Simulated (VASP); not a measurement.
Sc6As: single point with PBE

Crystal: Sc6As.

```
CELL_PARAMETERS angstrom
0.00000 4.36764 4.36764
4.36764 0.00000 4.36764
4.36764 4.36764 0.00000
ATOMIC_POSITIONS crystal
Sc 0.25045 0.74955 0.74955
Sc 0.74955 0.25045 0.25045
Sc 0.74955 0.25045 0.74955
Sc 0.25045 0.74955 0.25045
Sc 0.74955 0.74955 0.25045
Sc 0.25045 0.25045 0.74955
As 0.25000 0.25000 0.25000
```

The cell was generated, and may not be a known phase.

```yaml
Program: VASP 6.6.1
Task: single point
Functional: PBE
Potentials_or_basis: VASP PAW PBE potentials, release 64 (Sc_sv, As)
Cutoff: 500 eV
k_mesh: 3 × 3 × 3
Occupations: gaussian, width 0.2 eV
Spin: no spin polarisation
Dipole_correction: no
Further_INCAR_settings: ALGO = Normal; EDIFF = 1e-06; NBANDS = 44
```

```yaml
Pressure: 0.4 GPa
Largest_force: 0.051 eV/Å
Band_gap_on_the_k_mesh: zero (an odd number of electrons rules out a gap without spin polarisation)
```

Forces in eV/Å, atoms in the order of the input:
```
Sc   0.051  0.000  0.000
Sc  -0.051  0.000  0.000
Sc   0.000  0.051  0.000
Sc   0.000 -0.051  0.000
Sc   0.000  0.000  0.051
Sc   0.000  0.000 -0.051
As   0.000  0.000  0.000
```

Levels at points of the mesh, in eV from the Fermi level:
```tsv
k point	band 34	band 35	band 36	band 37	band 38	band 39
(0.00, 0.00, 0.00)	-0.87	-0.87	-0.35	-0.35	-0.35	0.54
```

Run time: 37 s on 1 thread of Intel(R) Xeon(R) Processor (Emerald Rapids) (shared host), peak memory 0.31 GiB.

Caveat: the k points lie up to 0.42 Å⁻¹ apart, too coarse for converged energies and pressures of a metal.
